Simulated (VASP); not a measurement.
Crystal: ZnGa3.

```
Zn Ga
1.0
     4.07086    0.00000    0.00000
     0.00000    4.07086    0.00000
     0.00000    0.00000    4.07086
Zn Ga
1 3
Direct
  0.00000 0.00000 0.00000
  0.00000 0.50000 0.50000
  0.50000 0.00000 0.50000
  0.50000 0.50000 0.00000
```

Base run:

```yaml
Program: VASP 6.6.1
Functional: LDA
Potentials_or_basis: VASP PAW LDA potentials, release 64 (Zn, Ga_d)
Cutoff: 500 eV
k_mesh: 7 × 7 × 7
Occupations: fermi-dirac, width 0.1 eV
Spin: no spin polarisation
```

Its results: band gap on the k mesh zero (an odd number of electrons rules out a gap without spin polarisation); pressure -2.7 GPa.

Q: The run is repeated on the same cell with these changes: k mesh from 7 × 7 × 7 to 4 × 4 × 4. What comes out?

A: Band gap on the k mesh zero (an odd number of electrons rules out a gap without spin polarisation); pressure -0.8 GPa.

Caveats: some runs use coarse meshes.

Time and hardware: of two timed runs behind this (LDA single point; inputs of 4 atoms), the shorter took 16 s of wall time and the longer 19 s, on one MPI rank of Intel Xeon 8481C. Launch command: `mpirun -np 1 vasp_std > vasp.out`. The hosts were shared, so the times are rough.
